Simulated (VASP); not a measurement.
Here is a VASP 6.6.1 calculation.

File INCAR:

```
SYSTEM = GeC5N8
ALGO = Normal
EDIFF = 1E-6
ENCUT = 520
GGA = PE
ISIF = 2
ISMEAR = -1
LASPH = .TRUE.
LCHARG = .FALSE.
LREAL = .FALSE.
LWAVE = .FALSE.
NBANDS = 50
NELM = 100
PREC = Accurate
SIGMA = 0.02
```

The input KPOINTS:

```
k-points
0
G
  4 10 4
  0 0 0
```

The input POSCAR:

```
GeC5N8
1.0
    6.8641455053      0.0000000000      0.0701345022
    0.0000000000      2.5146842583      0.0000000000
   -3.3717956217      0.0000000000      5.6266932975
C Ge N
5 1 8
Direct
    0.5680206984      0.5000000000      0.8039278389
    0.7627503624      0.0000000000      0.6080481964
    0.2459702094      0.5000000000      0.4103165287
    0.1760627300      0.5000000000      0.7716657047
    0.4030075270      0.0000000000      0.1885406181
    0.8383747026      0.0000000000      0.2382285294
    0.3191350731      0.5000000000      0.6567592434
    0.6520066547      0.0000000000      0.3501858815
    0.7161132910      0.5000000000      0.6982978619
    0.6198903832      0.0000000000      0.9360195968
    0.0269494858      0.0000000000      0.6829777953
    1.0169944113      0.5000000000      0.2539591027
    0.3368233127      0.0000000000      0.3641362867
    0.3179011585      0.5000000000      0.0369368157
```

Potentials or basis: VASP PAW PBE potentials, release 64 (C, Ge_d, N).

Launch:

```console
$ cat potpaw_PBE.64/C/POTCAR potpaw_PBE.64/Ge_d/POTCAR potpaw_PBE.64/N/POTCAR > POTCAR
$ mpirun -np 1 vasp_std > vasp.out
```

Problem. Predict the pressure.

Solution. 6.2 GPa.

Problem. Estimate the band gap on the k mesh.

Solution. 2.56 eV (least direct gap 2.75 eV).

Problem. What does it give for the largest force?

Solution. 0.372 eV/Å.

Forces in eV/Å, atoms in the order of the input:
```
C    0.075  0.000  0.046
C    0.059  0.000  0.093
C    0.125  0.000  0.038
C   -0.001  0.000  0.028
C    0.093  0.000 -0.129
Ge  -0.114  0.000  0.126
N   -0.114  0.000  0.089
N   -0.283  0.000  0.048
N   -0.012  0.000  0.019
N   -0.100  0.000 -0.205
N   -0.056  0.000 -0.006
N    0.355  0.000 -0.112
N   -0.013  0.000  0.023
N   -0.014  0.000 -0.059
```

Caveat: the cell stands under pressure. A k mesh can miss the band edges.

Run time: the PBE single point behind this (14 atoms in its input) needed 5.8 min on one MPI rank of Intel Xeon 8481C. The host was shared with other jobs, which can slow a run.
